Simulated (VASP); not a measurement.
# Mn (Fm-3m) in VASP: single point with PBE

Aim: the single point of Mn with PBE.

Everything below comes from runs of VASP 6.6.1. Logs are shortened: lines on timing, memory, paths and dates and some standing lists are left out, and cuts for length are marked.

**1. The cell of the first run**

The structure is cubic, space group Fm-3m (No. 225). The conventional cell has a = 3.506 Å, b = 3.506 Å, c = 3.506 Å, α = 90.00°, β = 90.00°, γ = 90.00°. Within 3.3 Å of Mn (site symmetry m-3m) lie 12 Mn at 2.48 Å.

**2. Single point, PBE**

INCAR

```
SYSTEM = Mn
PREC = Accurate
ENCUT = 520
EDIFF = 1E-6
ISMEAR = -1
SIGMA = 0.13605693000000002
LREAL = .False.
LASPH = .True.
NELM = 100
ALGO = Normal
ISIF = 2
LWAVE = .False.
LCHARG = .False.
GGA = PE
NBANDS = 12
```

KPOINTS

```
Automatic mesh
0
Gamma
  16 16 16
  0 0 0
```

POSCAR

```
Mn
1.0
    0.0000000000      1.7528931734      1.7528931734
    1.7528931734      0.0000000000      1.7528931734
    1.7528931734      1.7528931734      0.0000000000
Mn
1
Direct
    0.0000000000      0.0000000000      0.0000000000
```

Potentials or basis: VASP PAW PBE potentials, release 64 (Mn_pv).

Command:

```
$ cat potpaw_PBE.64/Mn_pv/POTCAR > POTCAR
$ mpirun -np 1 vasp_std > vasp.out
```

OUTCAR:

```text
SYSTEM = Mn
   PREC = Accurate
   ENCUT = 520
   EDIFF = 1E-6
   ISMEAR = -1
   LREAL = .False.
   LASPH = .True.
   NELM = 100
   ISIF = 2
   GGA = PE

 ion  position               nearest neighbor table
   1  0.000  0.000  0.000-

  LATTYP: Found a face centered cubic cell.
 ALAT       =     3.5057863468

  Lattice vectors:

 A1 = (   0.0000000000,   1.7528931734,   1.7528931734)
 A2 = (   1.7528931734,   0.0000000000,   1.7528931734)
 A3 = (   1.7528931734,   1.7528931734,   0.0000000000)

Analysis of symmetry for initial positions (statically):
=====================================================================
 Subroutine PRICEL returns:
 Original cell was already a primitive cell.

 Routine SETGRP: Setting up the symmetry group for a
 face centered cubic supercell.

 Subroutine GETGRP returns: Found 48 space group operations
 (whereof 48 operations were pure point group operations)
 out of a pool of 48 trial point group operations.

The static configuration has the point symmetry O_h .

Analysis of symmetry for dynamics (positions and initial velocities):
=====================================================================
 Subroutine PRICEL returns:
 Original cell was already a primitive cell.

 Routine SETGRP: Setting up the symmetry group for a
 face centered cubic supercell.

 Subroutine GETGRP returns: Found 48 space group operations
 (whereof 48 operations were pure point group operations)
 out of a pool of 48 trial point group operations.

The dynamic configuration has the point symmetry O_h .

 Subroutine INISYM returns: Found 48 space group operations
 (whereof 48 operations are pure point group operations),
 and found     1 'primitive' translations

----------------------------------------------------------------------------------------

                                     Primitive cell

  volume of cell :      10.7720

  direct lattice vectors                    reciprocal lattice vectors
     0.000000000  1.752893173  1.752893173    -0.285242711  0.285242711  0.285242711
     1.752893173  0.000000000  1.752893173     0.285242711 -0.285242711  0.285242711
     1.752893173  1.752893173  0.000000000     0.285242711  0.285242711 -0.285242711

  length of vectors
     2.478965299  2.478965299  2.478965299     0.494054867  0.494054867  0.494054867

  position of ions in fractional coordinates (direct lattice)
     0.000000000  0.000000000  0.000000000

  ion indices of the primitive-cell ions
   primitive index   ion index
                 1           1

----------------------------------------------------------------------------------------

 KPOINTS: Automatic mesh

Automatic generation of k-mesh.
 Grid dimensions read from file:
 generate k-points for:   16   16   16

 Generating k-lattice:

  Cartesian coordinates                     Fractional coordinates (reciprocal lattice)
    -0.017827669  0.017827669  0.017827669     0.062500000  0.000000000  0.000000000
     0.017827669 -0.017827669  0.017827669     0.000000000  0.062500000  0.000000000
     0.017827669  0.017827669 -0.017827669     0.000000000  0.000000000  0.062500000

  Length of vectors
     0.030878429  0.030878429  0.030878429

  Shift w.r.t. Gamma in fractional coordinates (k-lattice)
     0.000000000  0.000000000  0.000000000

 Subroutine IBZKPT returns following result:
 ===========================================

 Found    145 irreducible k-points:

 Following reciprocal coordinates:
            Coordinates               Weight
  0.000000  0.000000  0.000000      1.000000
  0.062500  0.000000  0.000000      8.000000
  0.125000  0.000000  0.000000      8.000000
  0.187500  0.000000  0.000000      8.000000
  0.250000  0.000000  0.000000      8.000000
  0.312500  0.000000  0.000000      8.000000
[... 16 lines left out ...]
 -0.125000  0.062500  0.000000     24.000000
 -0.062500  0.062500  0.000000     12.000000
 [... further k-points ...]
   k-points           NKPTS =    145   k-points in BZ     NKDIM =    145   number of bands    NBANDS=     12
   number of dos      NEDOS =    301   number of ions     NIONS =      1
   total plane-waves  NPLWV =   5832
   dimension x,y,z NGX =    18 NGY =   18 NGZ =   18
   dimension x,y,z NGXF=    36 NGYF=   36 NGZF=   36
   ions per type =               1
   NGX,Y,Z   is equivalent  to a cutoff of  12.07, 12.07, 12.07 a.u.
   NGXF,Y,Z  is equivalent  to a cutoff of  24.14, 24.14, 24.14 a.u.
 SYSTEM =  Mn
   PREC   = accura    normal or accurate (medium, high low for compatibility)
   ISTART =      0    job   : 0-new  1-cont  2-samecut
   ICHARG =      2    charge: 1-file 2-atom 10-const
   ISPIN  =      1    spin polarized calculation?
   LNONCOLLINEAR =      F non collinear calculations
   LSORBIT =      F    spin-orbit coupling
   LASPH  =      T    aspherical Exc in radial PAW
   ENCUT  =  520.0 eV  38.22 Ry    6.18 a.u.   4.61  4.61  4.61*2*pi/ulx,y,z
   NELM   =    100;   NELMIN=  2; NELMDL= -5     # of ELM steps
   EDIFF  = 0.1E-05   stopping-criterion for ELM
   LREAL  =      F    real-space projection
[... 7 lines left out ...]
   TEBEG  =    0.0;   TEEND  =   0.0 temperature during run
   PSTRESS=    0.0 pullay stress
   NELECT =      13.0000    total number of electrons
   NUPDOWN=      -1.0000    fix difference up-down
   EMIN   =  10.00;   EMAX   =-10.00  energy-range for DOS
   EFERMI =   0.00;   METHOD = LEGACY
   ISMEAR =    -1;   SIGMA  =   0.14  broadening in eV -4-tet -1-fermi 0-gaus
   EFERMI_NEDOS =   21; number of points for ismear=-14 and -15
   IALGO  =     38    algorithm
   IMIX   =      4    mixing-type and parameters
     AMIX     =   0.40;   BMIX     =  1.00
     AMIX_MAG =   1.60;   BMIX_MAG =  1.00
  volume/ion in A,a.u.               =      10.77        72.69
  Fermi-wavevector in a.u.,A,eV,Ry     =   1.742972  3.293740 41.333855  3.037953
  Thomas-Fermi vector in A             =   2.815134
   LORBIT       =      0    0 simple, 1 ext, 2 COOP (PROOUT), +10 PAW based schemes
   GGA     = PE    functional components
   LHFCALC =     F    Hartree Fock is set to
   AEXX    =    0.0000 exact exchange contribution
   IVDW    =     0    specifies the selected vdW correction
   LEPSILON=     F    determine dielectric tensor
   LRPA    =     F    only Hartree local field effects (RPA)
 non-spin polarized calculation
  energy-cutoff  :      520.00
  volume of cell :       10.77
 maximum number of plane-waves:       303
   NGX =  9   NGY =  9   NGZ =  9

 number of electron      12.9999997 magnetization

 Free energy of the ion-electron system (eV)
  ---------------------------------------------------
  ext. energy  EPLUGINS =         0.00000000
  ---------------------------------------------------
  free energy    TOTEN  =        -8.96133285 eV

  energy without entropy =       -8.86780119  energy(sigma->0) =       -8.91456702

 E-fermi :  10.4604     XC(G=0): -14.0066

 val. band max:       10.4552336376   @ k =   0.1875   0.1250   0.0000
 cond. band min:      10.4683652313   @ k =  -0.2500   0.3125   0.0625
 fundamental gap:      0.0131315937
 Fermi energy:        10.4604110997

 k-point     1 :       0.0000    0.0000    0.0000
  band No.  band energies     occupation
      1     -37.1812      2.00000
      2     -37.1812      2.00000
      3     -37.1812      2.00000
      4       2.1685      2.00000
      5       9.3297      1.99951
      6       9.3297      1.99951
      7       9.3297      1.99951
      8      11.0121      0.03408
      9      11.0121      0.03408
     10      31.8420      0.00000
     11      37.6418      0.00000
     12      37.6418      0.00000

 k-point     2 :       0.0625    0.0000    0.0000
  band No.  band energies     occupation
      1     -37.2108      2.00000
      2     -37.1850      2.00000
      3     -37.1850      2.00000
      4       2.3338      2.00000
      5       9.2593      1.99971
      6       9.3813      1.99928
      7       9.3813      1.99928
      8      10.9850      0.04145
      9      10.9850      0.04145
     10      31.8388      0.00000
     11      36.1200      0.00000
     12      37.6536      0.00000

 k-point     3 :       0.1250    0.0000    0.0000
  band No.  band energies     occupation
      1     -37.2946      2.00000
      2     -37.1958      2.00000
      3     -37.1958      2.00000
      4       2.8142      2.00000
      5       9.0754      1.99992
      6       9.5089      1.99817
      7       9.5089      1.99817
      8      10.9332      0.06006
      9      10.9332      0.06006
     10      31.3962      0.00000
     11      33.9685      0.00000
     12      37.6771      0.00000
[... 286 lines left out ...]
 k-point    23 :      -0.1250    0.0625    0.0000
  band No.  band energies     occupation
      1     -37.3443      2.00000
      2     -37.2233      2.00000
      3     -37.1952      2.00000
      4       3.1741      2.00000
      5       8.9232      1.99998
      6       9.6015      1.99638
      7       9.6083      1.99620
      8      10.7368      0.23188
      9      11.0905      0.01931
     10      30.9913      0.00000
     11      32.9713      0.00000
     12      36.6178      0.00000

 k-point    24 :      -0.0625    0.0625    0.0000
  band No.  band energies     occupation
      1     -37.2523      2.00000
      2     -37.2020      2.00000
      3     -37.1863      2.00000
      4       2.6041      2.00000
      5       9.1348      1.99988
      6       9.4559      1.99876
      7       9.4815      1.99850
      8      10.8641      0.09787
      9      11.0310      0.02974
     10      31.7717      0.00000
     11      34.7500      0.00000
     12      36.8178      0.00000

 [... further k-points ...]
[... 5 lines left out ...]
  --------------------------------------------------------------------------------------
  -------------------------------------------------------------------------------------
  Total       -0.0030551     -0.0030551     -0.0030551     -0.0000000      0.0000000      0.0000000
  in kB       -0.4543974     -0.4543974     -0.4543974     -0.0000000      0.0000000      0.0000000
  external PRESSURE =      -0.4543974 kB  Pullay stress =       0.0000000 kB

 VOLUME and BASIS-vectors are now :
 -----------------------------------------------------------------------------
  energy-cutoff  :      520.00
  volume of cell :       10.77
      direct lattice vectors                 reciprocal lattice vectors
     0.000000000  1.752893173  1.752893173    -0.285242711  0.285242711  0.285242711
     1.752893173  0.000000000  1.752893173     0.285242711 -0.285242711  0.285242711
     1.752893173  1.752893173  0.000000000     0.285242711  0.285242711 -0.285242711

 POSITION                                       TOTAL-FORCE (eV/Angst)
 -----------------------------------------------------------------------------------
      0.00000      0.00000      0.00000         0.000000      0.000000      0.000000
 -----------------------------------------------------------------------------------
    total drift:                                0.000000     -0.000000      0.000000

  FREE ENERGIE OF THE ION-ELECTRON SYSTEM (eV)
  ---------------------------------------------------
  free  energy   TOTEN  =        -8.9613328537 eV

  energy  without entropy=       -8.8678011913  energy(sigma->0) =       -8.91456702
```

Run time: 27 s. Hardware: 1 thread of AMD EPYC 7R13, shared host; peak memory 0.1 GiB.

What came out:

- Free energy: -8.9613 eV
- Pressure: 0.0 GPa

Caveat: the run has no spin polarisation.
